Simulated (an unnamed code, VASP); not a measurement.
## Two plane-wave programs on CsCdCl2

```xyz
4
Lattice="3.9501 0.0000 0.0000 0.0000 3.9501 0.0000 0.0000 0.0000 7.8470" Properties=species:S:1:pos:R:3 pbc="T T T"
Cs    0.0000    0.0000    3.9235
Cd    0.0000    0.0000    0.0000
Cl    1.9750    1.9750    1.7099
Cl    1.9750    1.9750    6.1371
```

Alike in both runs: functional PBE; k mesh 12 × 12 × 6; occupations gaussian, width 0.1 eV; no spin polarisation.

The unnamed code relaxed the structure, and its values are those at the end. VASP's run is a single point on that final structure, the one shown.

|  | VASP | unnamed code |
| --- | --- | --- |
| version | VASP 6.6.1 | unnamed code |
| potentials or method | VASP PAW PBE potentials, release 64 (Cs_sv, Cd, Cl) | scalar-relativistic, plane waves, PAW |
| plane-wave cutoff (eV) | 520 | 420 |
| valence electrons in the cell | 35 | 43 |

```tsv
	VASP	unnamed code	unnamed code less VASP
gap on the k mesh at the Fermi level (eV)	none	none	-
pressure (GPa)	0.0	0.0	-0.03
```

A gap of «none» marks a metal or a gap that the smearing closes. VASP's potentials hold 35 valence electrons a cell and the unnamed code's 43, so a difference there can come from the potentials and not from the codes.

Neither program's run includes spin-orbit coupling.

Time and hardware:

|  | unnamed code | VASP |
| --- | --- | --- |
| wall time | 59 s | not given |
| run on | 1 thread | 1 core |
| processor | Intel Xeon Platinum 8488C (Sapphire Rapids) | Intel Xeon 6975P-C (Granite Rapids) |
| launch command | `dft run input.yaml --threads 1 --pin off --max-ram 2048MiB --backend cpu --events-out ev --progress --plain --runs-dir out` | `mpirun -np 1 vasp_std > vasp.out` |

Each run was timed once on a shared host, so it is rough. The unnamed code's time covers its whole relaxation, of 4 steps. The unnamed code was a development build.
